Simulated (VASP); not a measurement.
# Mg2Si3N (P6/mmm) in VASP: a series of runs, part 2 of 3

VASP 6.6.1.

## Step 3: Single point, PBE

This run uses another cell than the first one, of 17.14 Å³/atom.

INCAR

```
SYSTEM = Mg2Si3N
ALGO = Normal
EDIFF = 1E-6
ENCUT = 600
GGA = PE
GGA_COMPAT = .FALSE.
ISIF = 2
ISMEAR = 0
LASPH = .TRUE.
LCHARG = .FALSE.
LREAL = .FALSE.
LWAVE = .FALSE.
NBANDS = 20
NELM = 120
PREC = Accurate
SIGMA = 0.2
```

KPOINTS

```
k-points
0
G
  4 4 5
  0 0 0
```

POSCAR

```
Mg2Si3N
1.0
    4.8081707700      0.0000000000      0.0000000000
   -2.4040853850      4.1639980326      0.0000000000
    0.0000000000      0.0000000000      5.1367213186
Mg Si N
2 3 1
Direct
    0.6666666667      0.3333333333      0.0000000000
    0.3333333333      0.6666666667      0.0000000000
    0.5000000000      0.0000000000      0.5000000000
    0.5000000000      0.5000000000      0.5000000000
    0.0000000000      0.5000000000      0.5000000000
    0.0000000000      0.0000000000      0.0000000000
```

Potentials or basis: VASP PAW PBE potentials, release 64 (Mg, Si, N).

Command:

```
> cat potpaw_PBE.64/Mg/POTCAR potpaw_PBE.64/Si/POTCAR potpaw_PBE.64/N/POTCAR > POTCAR
> mpirun -np 1 vasp_std > vasp.out
```

OUTCAR:

```text
SYSTEM = Mg2Si3N
   EDIFF = 1E-6
   ENCUT = 600
   GGA = PE
   ISIF = 2
   ISMEAR = 0
   LASPH = .TRUE.
   LREAL = .FALSE.
   NELM = 120
   PREC = Accurate

 ion  position               nearest neighbor table
   1  0.667  0.333  0.000-   2 2.78   2 2.78   2 2.78   5 2.92   5 2.92   3 2.92   3 2.92   4 2.92
                             4 2.92
   2  0.333  0.667  0.000-   1 2.78   1 2.78   1 2.78   5 2.92   5 2.92   3 2.92   3 2.92   4 2.92
                             4 2.92
   3  0.500  0.000  0.500-   4 2.40   5 2.40   4 2.40   5 2.40   1 2.92   2 2.92   1 2.92   2 2.92

   4  0.500  0.500  0.500-   5 2.40   5 2.40   3 2.40   3 2.40   1 2.92   2 2.92   1 2.92   2 2.92

   5  0.000  0.500  0.500-   4 2.40   4 2.40   3 2.40   3 2.40   1 2.92   2 2.92   1 2.92   2 2.92

   6  0.000  0.000  0.000-

  LATTYP: Found a hexagonal cell.
 ALAT       =     4.8081707700
 C/A-ratio  =     1.0683317137

  Lattice vectors:

 A1 = (   4.8081707700,   0.0000000000,   0.0000000000)
 A2 = (  -2.4040853850,   4.1639980326,   0.0000000000)
 A3 = (   0.0000000000,   0.0000000000,   5.1367213186)

Analysis of symmetry for initial positions (statically):
=====================================================================
 Subroutine PRICEL returns:
 Original cell was already a primitive cell.

 Routine SETGRP: Setting up the symmetry group for a
 hexagonal supercell.

 Subroutine GETGRP returns: Found 24 space group operations
 (whereof 24 operations were pure point group operations)
 out of a pool of 24 trial point group operations.

The static configuration has the point symmetry D_6h.

Analysis of symmetry for dynamics (positions and initial velocities):
=====================================================================
 Subroutine PRICEL returns:
 Original cell was already a primitive cell.

 Routine SETGRP: Setting up the symmetry group for a
 hexagonal supercell.

 Subroutine GETGRP returns: Found 24 space group operations
 (whereof 24 operations were pure point group operations)
 out of a pool of 24 trial point group operations.

The dynamic configuration has the point symmetry D_6h.

 Subroutine INISYM returns: Found 24 space group operations
 (whereof 24 operations are pure point group operations),
 and found     1 'primitive' translations

----------------------------------------------------------------------------------------

                                     Primitive cell

  volume of cell :     102.8434

  direct lattice vectors                    reciprocal lattice vectors
     4.808170770  0.000000000  0.000000000     0.207979302  0.120076906  0.000000000
    -2.404085385  4.163998033  0.000000000     0.000000000  0.240153812  0.000000000
     0.000000000  0.000000000  5.136721319     0.000000000  0.000000000  0.194676709

  length of vectors
     4.808170770  4.808170770  5.136721319     0.240153812  0.240153812  0.194676709

  position of ions in fractional coordinates (direct lattice)
     0.666666667  0.333333333  0.000000000
     0.333333333  0.666666667  0.000000000
     0.500000000  0.000000000  0.500000000
[... 41 lines left out ...]
  0.000000  0.000000  0.000000      1.000000
  0.250000  0.000000  0.000000      6.000000
  0.500000  0.000000  0.000000      3.000000
  0.250000  0.250000  0.000000      6.000000
  0.000000  0.000000  0.200000      2.000000
  0.250000  0.000000  0.200000     12.000000
  0.500000  0.000000  0.200000      6.000000
  0.250000  0.250000  0.200000     12.000000
  0.000000  0.000000  0.400000      2.000000
  0.250000  0.000000  0.400000     12.000000
  0.500000  0.000000  0.400000      6.000000
  0.250000  0.250000  0.400000     12.000000
   k-points           NKPTS =     12   k-points in BZ     NKDIM =     12   number of bands    NBANDS=     20
   number of dos      NEDOS =    301   number of ions     NIONS =      6
   total plane-waves  NPLWV =  67200
   dimension x,y,z NGX =    40 NGY =   40 NGZ =   42
   dimension x,y,z NGXF=    80 NGYF=   80 NGZF=   84
   ions per type =               2   3   1
   NGX,Y,Z   is equivalent  to a cutoff of  13.83, 13.83, 13.59 a.u.
   NGXF,Y,Z  is equivalent  to a cutoff of  27.66, 27.66, 27.19 a.u.
 SYSTEM =  Mg2Si3N
   PREC   = accura    normal or accurate (medium, high low for compatibility)
   ISTART =      0    job   : 0-new  1-cont  2-samecut
   ICHARG =      2    charge: 1-file 2-atom 10-const
   ISPIN  =      1    spin polarized calculation?
   LNONCOLLINEAR =      F non collinear calculations
   LSORBIT =      F    spin-orbit coupling
   LASPH  =      T    aspherical Exc in radial PAW
   ENCUT  =  600.0 eV  44.10 Ry    6.64 a.u.   9.60  9.60 10.26*2*pi/ulx,y,z
   NELM   =    120;   NELMIN=  2; NELMDL= -5     # of ELM steps
   EDIFF  = 0.1E-05   stopping-criterion for ELM
   LREAL  =      F    real-space projection
   EDIFFG = 0.1E-04   stopping-criterion for IOM
   NSW    =      0    number of steps for IOM
   IBRION =     -1    ionic relax: 0-MD 1-quasi-New 2-CG
   NFREE  =      0    steps in history (QN), initial steepest desc. (CG)
   ISIF   =      2    stress and relaxation
   ISYM   =      2    0-nonsym 1-usesym 2-fastsym
   POTIM  = 0.5000    time-step for ionic-motion
   TEBEG  =    0.0;   TEEND  =   0.0 temperature during run
   PSTRESS=    0.0 pullay stress
   NELECT =      21.0000    total number of electrons
   NUPDOWN=      -1.0000    fix difference up-down
   EMIN   =  10.00;   EMAX   =-10.00  energy-range for DOS
   EFERMI =   0.00;   METHOD = LEGACY
   ISMEAR =     0;   SIGMA  =   0.20  broadening in eV -4-tet -1-fermi 0-gaus
   EFERMI_NEDOS =   21; number of points for ismear=-14 and -15
   IALGO  =     38    algorithm
   IMIX   =      4    mixing-type and parameters
     AMIX     =   0.40;   BMIX     =  1.00
     AMIX_MAG =   1.60;   BMIX_MAG =  1.00
  volume/ion in A,a.u.               =      17.14       115.67
  Fermi-wavevector in a.u.,A,eV,Ry     =   0.964027  1.821747 12.644544  0.929348
  Thomas-Fermi vector in A             =   2.093623
   LORBIT       =      0    0 simple, 1 ext, 2 COOP (PROOUT), +10 PAW based schemes
   GGA     = PE    functional components
   LHFCALC =     F    Hartree Fock is set to
   AEXX    =    0.0000 exact exchange contribution
   IVDW    =     0    specifies the selected vdW correction
   LEPSILON=     F    determine dielectric tensor
   LRPA    =     F    only Hartree local field effects (RPA)
 non-spin polarized calculation
 Gauss-broadening in eV      SIGMA  =   0.20
  energy-cutoff  :      600.00
  volume of cell :      102.84
 maximum number of plane-waves:      3452
 NGX is ok and might be reduce to    40
   NGX = 19   NGY = 19   NGZ = 21

 number of electron      20.9999999 magnetization

 Free energy of the ion-electron system (eV)
  ---------------------------------------------------
  ext. energy  EPLUGINS =         0.00000000
  ---------------------------------------------------
  free energy    TOTEN  =       -22.62692392 eV

  energy without entropy =      -22.54954524  energy(sigma->0) =      -22.58823458

 E-fermi :   4.6705     XC(G=0):  -9.6758

 val. band max:        4.6617245626   @ k =   0.2500   0.0000   0.0000
 cond. band min:       4.7173130373   @ k =   0.5000   0.0000   0.4000
 fundamental gap:      0.0555884747
 Fermi energy:         4.6704612991

 k-point     1 :       0.0000    0.0000    0.0000
  band No.  band energies     occupation
      1      -7.8155      2.00000
      2      -6.2806      2.00000
      3      -1.0262      2.00000
      4       0.2102      2.00000
      5       1.0212      2.00000
      6       1.0212      2.00000
[... 265 lines left out ...]
     19      10.8255      0.00000
     20      11.7238      0.00000

------------------------ aborting loop because EDIFF is reached ----------------------------------------

  FORCE on cell =-STRESS in cart. coord.  units (eV):
  Direction    XX          YY          ZZ          XY          YZ          ZX
  --------------------------------------------------------------------------------------
  -------------------------------------------------------------------------------------
  Total       -0.1742007     -0.1742007     -0.2308806     -0.0000000      0.0000000      0.0000000
  in kB       -2.7138395     -2.7138395     -3.5968445     -0.0000000      0.0000000      0.0000000
  external PRESSURE =      -3.0081745 kB  Pullay stress =       0.0000000 kB

 VOLUME and BASIS-vectors are now :
 -----------------------------------------------------------------------------
  energy-cutoff  :      600.00
  volume of cell :      102.84
      direct lattice vectors                 reciprocal lattice vectors
     4.808170770  0.000000000  0.000000000     0.207979302  0.120076906  0.000000000
    -2.404085385  4.163998033  0.000000000     0.000000000  0.240153812  0.000000000
     0.000000000  0.000000000  5.136721319     0.000000000  0.000000000  0.194676709

 POSITION                                       TOTAL-FORCE (eV/Angst)
 -----------------------------------------------------------------------------------
      2.40409      1.38800      0.00000        -0.000000      0.000000      0.000000
     -0.00000      2.77600      0.00000         0.000000     -0.000000     -0.000000
      2.40409      0.00000      2.56836        -0.000000      0.000000      0.000000
      1.20204      2.08200      2.56836         0.000000      0.000000      0.000000
     -1.20204      2.08200      2.56836        -0.000000      0.000000      0.000000
      0.00000      0.00000      0.00000         0.000000      0.000000      0.000000
 -----------------------------------------------------------------------------------
    total drift:                                0.000000      0.000000     -0.000000

  FREE ENERGIE OF THE ION-ELECTRON SYSTEM (eV)
  ---------------------------------------------------
  free  energy   TOTEN  =       -22.6269239190 eV

  energy  without entropy=      -22.5495452375  energy(sigma->0) =      -22.58823458
```

It took 36 s on 1 thread of Intel Xeon 8481C, shared host; peak memory 0.24 GiB.

Results:

- Free energy: -22.6269 eV
- Pressure: -0.3 GPa
- Band gap on the k mesh: zero (an odd number of electrons rules out a gap without spin polarisation)

Levels at points of the mesh, in eV from the Fermi level:
```tsv
k point	band 9	band 10	band 11	band 12	band 13	band 14
(0.00, 0.00, 0.00)	-1.38	-0.40	-0.40	0.22	2.17	2.17
(0.50, 0.00, 0.00)	-1.15	0.06	0.58	1.48	2.17	2.33
```

Caveat: the k points lie up to 0.38 Å⁻¹ apart, too coarse for converged energies and pressures of a metal; an odd number of electrons without spin polarisation forces a metal; a magnetic or distorted state may lie lower.

(Part 2 of 3 ends here.)

The gap in the log of VASP goes by the Fermi energy; the results here count the filled bands.